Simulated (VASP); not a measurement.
# TaC (Fm-3m) in VASP: a series of runs

Aim: see how the results for TaC move with the level of theory and the settings. Levels: revPBE+D4, BLYP+D3(BJ), BLYP+D4. Tasks: single point.

All numbers are computed with VASP 6.6.1; they aren't measurements. Logs are shortened: lines on timing, memory, paths and dates and some standing lists are left out, and cuts for length are marked.

## Step 1: The cell of the first run

The structure is cubic, space group Fm-3m (No. 225). Conventional cell: a = 4.453 Å, b = 4.453 Å, c = 4.453 Å, α = 90.00°, β = 90.00°, γ = 90.00°. Within 2.9 Å of Ta (site symmetry m-3m) lie 6 C at 2.23 Å. Within 2.9 Å of C (site symmetry m-3m) lie 6 Ta at 2.23 Å.

## Step 2: Single point, revPBE+D4

Contents of INCAR:

```
SYSTEM = TaC
PREC = Accurate ; ENCUT = 600
EDIFF = 1E-6 ; ISMEAR = -1
SIGMA = 0.05 ; LREAL = .False.
LASPH = .True. ; NELM = 120
ALGO = Normal ; ISIF = 2
LWAVE = .False. ; LCHARG = .True.
GGA = RE ; IVDW = 13
LELF = .True. ; LVHAR = .True.
NBANDS = 14 ; GGA_COMPAT = .False.
```

Contents of KPOINTS:

```
Automatic mesh
0
Gamma
  10 10 10
  0 0 0
```

Contents of POSCAR:

```
TaC
1.0
    0.0000000000      2.2266003238      2.2266003238
    2.2266003238      0.0000000000      2.2266003238
    2.2266003238      2.2266003238      0.0000000000
Ta C
1 1
Direct
    0.0000000000      0.0000000000      0.0000000000
    0.5000000000      0.5000000000      0.5000000000
```

Potentials or basis: VASP PAW PBE potentials, release 64 (Ta_pv, C).

Launch:

```bash
$ cat potpaw_PBE.64/Ta_pv/POTCAR potpaw_PBE.64/C/POTCAR > POTCAR
$ mpirun -np 1 vasp_std > vasp.out
```

OUTCAR:

```text
SYSTEM = TaC
   PREC = Accurate
   ENCUT = 600
   EDIFF = 1E-6
   ISMEAR = -1
   LREAL = .False.
   LASPH = .True.
   NELM = 120
   ISIF = 2
   GGA = RE
   IVDW = 13

 ion  position               nearest neighbor table
   1  0.000  0.000  0.000-   2 2.23   2 2.23   2 2.23   2 2.23   2 2.23   2 2.23
   2  0.500  0.500  0.500-   1 2.23   1 2.23   1 2.23   1 2.23   1 2.23   1 2.23

  LATTYP: Found a face centered cubic cell.
 ALAT       =     4.4532006476

  Lattice vectors:

 A1 = (   0.0000000000,   2.2266003238,   2.2266003238)
 A2 = (   2.2266003238,   0.0000000000,   2.2266003238)
 A3 = (   2.2266003238,   2.2266003238,   0.0000000000)

Analysis of symmetry for initial positions (statically):
=====================================================================
 Subroutine PRICEL returns:
 Original cell was already a primitive cell.

 Routine SETGRP: Setting up the symmetry group for a
 face centered cubic supercell.

 Subroutine GETGRP returns: Found 48 space group operations
 (whereof 48 operations were pure point group operations)
 out of a pool of 48 trial point group operations.

The static configuration has the point symmetry O_h .

Analysis of symmetry for dynamics (positions and initial velocities):
=====================================================================
 Subroutine PRICEL returns:
 Original cell was already a primitive cell.

 Routine SETGRP: Setting up the symmetry group for a
 face centered cubic supercell.

 Subroutine GETGRP returns: Found 48 space group operations
 (whereof 48 operations were pure point group operations)
 out of a pool of 48 trial point group operations.

The dynamic configuration has the point symmetry O_h .

 Subroutine INISYM returns: Found 48 space group operations
 (whereof 48 operations are pure point group operations),
 and found     1 'primitive' translations

----------------------------------------------------------------------------------------

                                     Primitive cell

  volume of cell :      22.0779

  direct lattice vectors                    reciprocal lattice vectors
     0.000000000  2.226600324  2.226600324    -0.224557589  0.224557589  0.224557589
     2.226600324  0.000000000  2.226600324     0.224557589 -0.224557589  0.224557589
     2.226600324  2.226600324  0.000000000     0.224557589  0.224557589 -0.224557589

  length of vectors
     3.148888376  3.148888376  3.148888376     0.388945153  0.388945153  0.388945153

  position of ions in fractional coordinates (direct lattice)
     0.000000000  0.000000000  0.000000000
     0.500000000  0.500000000  0.500000000

  ion indices of the primitive-cell ions
   primitive index   ion index
                 1           1
                 2           2

----------------------------------------------------------------------------------------

 KPOINTS: Automatic mesh

Automatic generation of k-mesh.
 Grid dimensions read from file:
 generate k-points for:   10   10   10

 Generating k-lattice:

  Cartesian coordinates                     Fractional coordinates (reciprocal lattice)
    -0.022455759  0.022455759  0.022455759     0.100000000  0.000000000  0.000000000
     0.022455759 -0.022455759  0.022455759     0.000000000  0.100000000  0.000000000
     0.022455759  0.022455759 -0.022455759     0.000000000  0.000000000  0.100000000

  Length of vectors
     0.038894515  0.038894515  0.038894515

  Shift w.r.t. Gamma in fractional coordinates (k-lattice)
     0.000000000  0.000000000  0.000000000

 Subroutine IBZKPT returns following result:
 ===========================================

 Found     47 irreducible k-points:

 Following reciprocal coordinates:
            Coordinates               Weight
  0.000000  0.000000  0.000000      1.000000
  0.100000  0.000000  0.000000      8.000000
  0.200000  0.000000  0.000000      8.000000
  0.300000  0.000000  0.000000      8.000000
  0.400000  0.000000  0.000000      8.000000
  0.500000  0.000000  0.000000      4.000000
[... 16 lines left out ...]
  0.300000  0.300000  0.000000      6.000000
  0.400000  0.300000  0.000000     24.000000
 [... further k-points ...]
   k-points           NKPTS =     47   k-points in BZ     NKDIM =     47   number of bands    NBANDS=     14
   number of dos      NEDOS =    301   number of ions     NIONS =      2
   total plane-waves  NPLWV =  21952
   dimension x,y,z NGX =    28 NGY =   28 NGZ =   28
   dimension x,y,z NGXF=    56 NGYF=   56 NGZF=   56
   ions per type =               1   1
   NGX,Y,Z   is equivalent  to a cutoff of  14.78, 14.78, 14.78 a.u.
   NGXF,Y,Z  is equivalent  to a cutoff of  29.57, 29.57, 29.57 a.u.
 SYSTEM =  TaC
   PREC   = accura    normal or accurate (medium, high low for compatibility)
   ISTART =      0    job   : 0-new  1-cont  2-samecut
   ICHARG =      2    charge: 1-file 2-atom 10-const
   ISPIN  =      1    spin polarized calculation?
   LNONCOLLINEAR =      F non collinear calculations
   LSORBIT =      F    spin-orbit coupling
   LASPH  =      T    aspherical Exc in radial PAW
   ENCUT  =  600.0 eV  44.10 Ry    6.64 a.u.   6.29  6.29  6.29*2*pi/ulx,y,z
   NELM   =    120;   NELMIN=  2; NELMDL= -5     # of ELM steps
   EDIFF  = 0.1E-05   stopping-criterion for ELM
   LREAL  =      F    real-space projection
   EDIFFG = 0.1E-04   stopping-criterion for IOM
   NSW    =      0    number of steps for IOM
   IBRION =     -1    ionic relax: 0-MD 1-quasi-New 2-CG
   NFREE  =      0    steps in history (QN), initial steepest desc. (CG)
   ISIF   =      2    stress and relaxation
   ISYM   =      2    0-nonsym 1-usesym 2-fastsym
   POTIM  = 0.5000    time-step for ionic-motion
   TEBEG  =    0.0;   TEEND  =   0.0 temperature during run
   PSTRESS=    0.0 pullay stress
   NELECT =      15.0000    total number of electrons
   NUPDOWN=      -1.0000    fix difference up-down
   EMIN   =  10.00;   EMAX   =-10.00  energy-range for DOS
   EFERMI =   0.00;   METHOD = LEGACY
   ISMEAR =    -1;   SIGMA  =   0.05  broadening in eV -4-tet -1-fermi 0-gaus
   EFERMI_NEDOS =   21; number of points for ismear=-14 and -15
   IALGO  =     38    algorithm
   IMIX   =      4    mixing-type and parameters
     AMIX     =   0.40;   BMIX     =  1.00
     AMIX_MAG =   1.60;   BMIX_MAG =  1.00
  volume/ion in A,a.u.               =      11.04        74.49
  Fermi-wavevector in a.u.,A,eV,Ry     =   1.439195  2.719684 28.181507  2.071282
  Thomas-Fermi vector in A             =   2.558078
   LORBIT       =      0    0 simple, 1 ext, 2 COOP (PROOUT), +10 PAW based schemes
   GGA     = RE    functional components
   LHFCALC =     F    Hartree Fock is set to
   AEXX    =    0.0000 exact exchange contribution
   IVDW    =    13    specifies the selected vdW correction
   LEPSILON=     F    determine dielectric tensor
   LRPA    =     F    only Hartree local field effects (RPA)
 non-spin polarized calculation
  energy-cutoff  :      600.00
  volume of cell :       22.08
 maximum number of plane-waves:       754
 NGX is ok and might be reduce to    28
   NGX = 13   NGY = 13   NGZ = 13

 number of electron      15.0000000 magnetization

 Free energy of the ion-electron system (eV)
  ---------------------------------------------------
  ext. energy  EPLUGINS =         0.00000000
  ---------------------------------------------------
  free energy    TOTEN  =       -21.39148605 eV

  energy without entropy =      -21.38905868  energy(sigma->0) =      -21.39027237

 E-fermi :   8.4430     XC(G=0): -13.1742

 val. band max:        8.4061407506   @ k =   0.2000   0.0000   0.0000
 cond. band min:       8.6039597187   @ k =  -0.4000   0.3000   0.0000
 fundamental gap:      0.1978189682
 Fermi energy:         8.4429749092

 k-point     1 :       0.0000    0.0000    0.0000
  band No.  band energies     occupation
      1     -26.6036      2.00000
      2     -26.6036      2.00000
      3     -26.6036      2.00000
      4      -6.3848      2.00000
      5       7.1584      2.00000
      6       7.1584      2.00000
      7       7.1584      2.00000
      8       7.9991      1.99972
      9       7.9991      1.99972
     10       7.9991      1.99972
     11       9.1444      0.00000
     12       9.1444      0.00000
     13      15.0542      0.00000
     14      18.5140      0.00000

 k-point     2 :       0.1000    0.0000    0.0000
  band No.  band energies     occupation
      1     -26.6760      2.00000
      2     -26.6109      2.00000
      3     -26.6109      2.00000
      4      -6.1045      2.00000
      5       5.9434      2.00000
      6       6.3872      2.00000
      7       6.3872      2.00000
      8       7.7015      2.00000
      9       7.7015      2.00000
     10       8.6356      0.04158
     11      10.7741      0.00000
     12      10.7741      0.00000
     13      15.5886      0.00000
     14      19.2143      0.00000

 k-point     3 :       0.2000    0.0000    0.0000
  band No.  band energies     occupation
      1     -26.8610      2.00000
      2     -26.6298      2.00000
      3     -26.6298      2.00000
      4      -5.3182      2.00000
      5       4.1413      2.00000
      6       4.9684      2.00000
      7       4.9684      2.00000
      8       8.4061      1.35254
      9       8.4061      1.35254
     10       9.2049      0.00000
     11      13.0951      0.00000
     12      13.0951      0.00000
     13      16.6892      0.00000
     14      20.8192      0.00000
[... 324 lines left out ...]
 k-point    23 :       0.3000    0.3000    0.0000
  band No.  band energies     occupation
      1     -27.0357      2.00000
      2     -26.7675      2.00000
      3     -26.7675      2.00000
      4      -4.3231      2.00000
      5       2.3172      2.00000
      6       4.8000      2.00000
      7       6.1400      2.00000
      8       6.1400      2.00000
      9      10.3393      0.00000
     10      12.2770      0.00000
     11      12.2770      0.00000
     12      14.7591      0.00000
     13      20.0705      0.00000
     14      21.4860      0.00000

 k-point    24 :       0.4000    0.3000    0.0000
  band No.  band energies     occupation
      1     -27.1260      2.00000
      2     -26.8156      2.00000
      3     -26.7938      2.00000
      4      -4.0347      2.00000
      5       2.4441      2.00000
      6       4.1394      2.00000
      7       5.7673      2.00000
      8       6.6379      2.00000
      9      11.2375      0.00000
     10      12.5189      0.00000
     11      12.7404      0.00000
     12      15.7125      0.00000
     13      18.8544      0.00000
     14      20.5910      0.00000

 [... further k-points ...]

------------------------ aborting loop because EDIFF is reached ----------------------------------------

  DFT-D4 for vdW energy calculation

  Edisp (eV):   -1.00147

  FORCE on cell =-STRESS in cart. coord.  units (eV):
  Direction    XX          YY          ZZ          XY          YZ          ZX
  --------------------------------------------------------------------------------------
  -------------------------------------------------------------------------------------
  Total       0.07706     0.07706     0.07706    -0.00000     0.00000     0.00000
  in kB       5.59225     5.59225     5.59225    -0.00000     0.00000     0.00000
  external pressure =        5.59 kB  Pullay stress =        0.00 kB

 VOLUME and BASIS-vectors are now :
 -----------------------------------------------------------------------------
  energy-cutoff  :      600.00
  volume of cell :       22.08
      direct lattice vectors                 reciprocal lattice vectors
     0.000000000  2.226600324  2.226600324    -0.224557589  0.224557589  0.224557589
     2.226600324  0.000000000  2.226600324     0.224557589 -0.224557589  0.224557589
     2.226600324  2.226600324  0.000000000     0.224557589  0.224557589 -0.224557589

 POSITION                                       TOTAL-FORCE (eV/Angst)
 -----------------------------------------------------------------------------------
      0.00000      0.00000      0.00000         0.000000      0.000000      0.000000
      2.22660      2.22660      2.22660        -0.000000     -0.000000     -0.000000
 -----------------------------------------------------------------------------------
    total drift:                                0.000000      0.000000      0.000000

  FREE ENERGIE OF THE ION-ELECTRON SYSTEM (eV)
  ---------------------------------------------------
  free  energy   TOTEN  =       -22.3929583049 eV

  energy  without entropy=      -22.3905309369  energy(sigma->0) =      -22.39174462
```

It took 36 s on 1 thread of Intel Xeon 8259CL, shared host; peak memory 0.14 GiB.

Results:

* Free energy: -22.3930 eV
* Pressure: 0.6 GPa
* Band gap on the k mesh: zero (an odd number of electrons rules out a gap without spin polarisation)
* Dispersion energy per atom: -0.501 eV

Caveat: the PAW data sets were made with another functional, which shifts forces and pressure a little; spin-orbit coupling is left out, which moves the levels of the heavy elements; an odd number of electrons without spin polarisation forces a metal; a magnetic or distorted state may lie lower.

(Part 1 of 2 ends here.)

The gap in the log of VASP goes by the Fermi energy; the results here count the filled bands.